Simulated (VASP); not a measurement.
A run of VASP 6.6.1:

INCAR

```
SYSTEM = HgTe
  PREC = Accurate
  ENCUT = 520
  EDIFF = 1E-7
  ISMEAR = 0
  SIGMA = 0.15
  LREAL = .FALSE.
  LASPH = .TRUE.
  NELM = 60
  ALGO = Normal
  ISIF = 2
  LWAVE = .FALSE.
  LCHARG = .FALSE.
  GGA = PS
  NBANDS = 26
```

KPOINTS

```
Automatic mesh
0
G
  12 12 8
  0 0 0
```

Contents of POSCAR:

```
HgTe
1.0
    3.0745340129     -3.0751386643      0.0000000000
    3.0745340129      3.0751386643      0.0000000000
    0.0000000000      0.0000000000      5.7082366342
Hg Te
2 2
Direct
    0.2498182349      0.7501817651      0.7500000000
    0.7501817651      0.2498182349      0.2500000000
    0.7498667075      0.2501332925      0.7500000000
    0.2501332925      0.7498667075      0.2500000000
```

Potentials or basis: VASP PAW PBE potentials, release 64 (Hg, Te).

The run is started by

```console
$ cat potpaw_PBE.64/Hg/POTCAR potpaw_PBE.64/Te/POTCAR > POTCAR
$ mpirun -np 1 vasp_std > vasp.out
```

Hardware: 1 thread of Intel(R) Xeon(R) Platinum 8488C (Sapphire Rapids) (shared host).

**Question.** Estimate the wall time of this run.

**Answer.** Run time: 4.9 min on 1 thread of Intel(R) Xeon(R) Platinum 8488C (Sapphire Rapids), with other jobs on the host, peak memory 0.6 GiB. Counts: scf iterations 15, k points 215.
